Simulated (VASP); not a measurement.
Crystal: ZnS.

```
Zn S
1.0
     3.91961    0.00000    0.00000
    -1.95981    3.39449    0.00000
     0.00000    0.00000    6.43131
Zn S
2 2
Direct
  0.33333 0.66667 0.00005
  0.66667 0.33333 0.50005
  0.33333 0.66667 0.37495
  0.66667 0.33333 0.87495
```

This cell differs from its parent crystal: strain +3.0%.

Base run:

| Item | Value |
| --- | --- |
| Program | VASP 6.6.1 |
| Functional | r2SCAN |
| Potentials or basis | VASP PAW PBE potentials, release 64 (Zn, S) |
| Cutoff | 520 eV |
| k mesh | 12 × 12 × 4 |
| Occupations | gaussian, width 0.01 eV |
| Spin | no spin polarisation |

Its results: band gap on the k mesh 2.37 eV; pressure -5.7 GPa.

**Question.** The run is repeated on the same cell with these changes: functional from r2SCAN to HSE06; k mesh from 12 × 12 × 4 to 6 × 6 × 4. What comes out?

**Answer.** Band gap on the k mesh 3.00 eV; pressure -4.4 GPa.

Several settings changed at once.

Caveats: the cell stands under tension; the PAW data sets were made with another functional, which shifts forces and pressure a little.

A k mesh can miss the band edges.

Wall-clock times with 4 atoms in the input: r2SCAN single point, 9.6 min on one MPI rank of virtual AMD Turin; HSE06 single point, 35 min on 4 MPI ranks of Intel Xeon Platinum 8488C (Sapphire Rapids). Launch command of the longer: `mpirun -np 4 vasp_std > vasp.out`. This isn't a like-for-like benchmark. The hosts were shared with other jobs.
